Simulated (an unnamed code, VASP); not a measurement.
**Al4Ru3 in VASP and in the unnamed code**

The input INCAR:

```
PREC = Accurate
ENCUT = 600
EDIFF = 1E-6
ISMEAR = 0
SIGMA = 0.1
LREAL = F
LASPH = T
NELM = 100
ALGO = Fast
ISIF = 3
LWAVE = F
LCHARG = F
GGA = PE
IBRION = 2
NSW = 100
EDIFFG = -0.01
KPAR = 4
```

The input KPOINTS:

```
Automatic mesh
0
Gamma
  12 12 12
```

POSCAR

```
Al4Ru3
1.0
    2.1172020420      1.2223671689      6.7741978447
   -2.1172020420      1.2223671689      6.7741978447
    0.0000000000     -2.4447343377      6.7741978447
Al Ru
4 3
Direct
    0.6263275193      0.6263275193      0.6263275193
    0.3736724807      0.3736724807      0.3736724807
    0.1227012960      0.1227012960      0.1227012960
    0.8772987040      0.8772987040      0.8772987040
    0.7489761522      0.7489761522      0.7489761522
    0.2510238478      0.2510238478      0.2510238478
    0.5000000000      0.5000000000      0.5000000000
```

Input for the unnamed code:

```yaml
crystal:
  lattice:
    - [2.117202042, 1.2223671689, 6.7741978447]
    - [-2.117202042, 1.2223671689, 6.7741978447]
    - [0.0, -2.4447343377, 6.7741978447]
  atoms:
    - { symbol: Al, position: [0.6263275193, 0.6263275193, 0.6263275193] }
    - { symbol: Al, position: [0.3736724807, 0.3736724807, 0.3736724807] }
    - { symbol: Al, position: [0.122701296, 0.122701296, 0.122701296] }
    - { symbol: Al, position: [0.877298704, 0.877298704, 0.877298704] }
    - { symbol: Ru, position: [0.7489761522, 0.7489761522, 0.7489761522] }
    - { symbol: Ru, position: [0.2510238478, 0.2510238478, 0.2510238478] }
    - { symbol: Ru, position: [0.5, 0.5, 0.5] }
basis:
  ecutwfc: 420
kpoints:
  mp_grid: { grid: [12, 12, 12] }
hamiltonian:
  xc: pbe
scf:
  occupations: { method: gaussian, width: 0.1 }
output:
  forces: true
  stress: true
  eigenvalues: true
relax:
  adjacent_minimum: "off"
  f_tol: 0.01
  max_steps: 80
  cell: { stress_tol: 0.05 }
```

Alike in both runs: task relaxation of cell and atoms; functional PBE; k mesh 12 × 12 × 12; occupations gaussian, width 0.1 eV; no spin polarisation.

|  | VASP | unnamed code |
| --- | --- | --- |
| version | VASP 6.6.1 | unnamed code |
| potentials or method | VASP PAW PBE potentials, release 64 (Al, Ru_pv) | scalar-relativistic, plane waves, PAW |
| plane-wave cutoff (eV) | 600 | 420 |
| valence electrons in the cell | 54 | 60 |

```csv
,VASP,unnamed code,unnamed code less VASP
"gap on the k mesh at the Fermi level, each at its own relaxed structure (eV)",none,none,-
relaxed volume (Å³/atom),15.02,15.03,+0.007
relaxed length of the cell vector where the two differ most in proportion (Å),7.209,7.209,-0.0007
```

A gap of «none» marks a metal or a gap that the smearing closes. VASP's potentials hold 54 valence electrons a cell and the unnamed code's 60, so a difference there can come from the potentials and not from the codes.

Run times:

- unnamed code: 116 s of wall time on 1 thread of an AMD EPYC 7R43 (Zen 3), started by `dft run input.yaml --threads 1 --pin off --max-ram 2560MiB --backend cpu --events-out ev --progress --plain --runs-dir out`.

Each run was timed once on a host shared with other jobs, which can slow it. The unnamed code's time covers its whole relaxation, of 3 steps. The unnamed code was a development build.
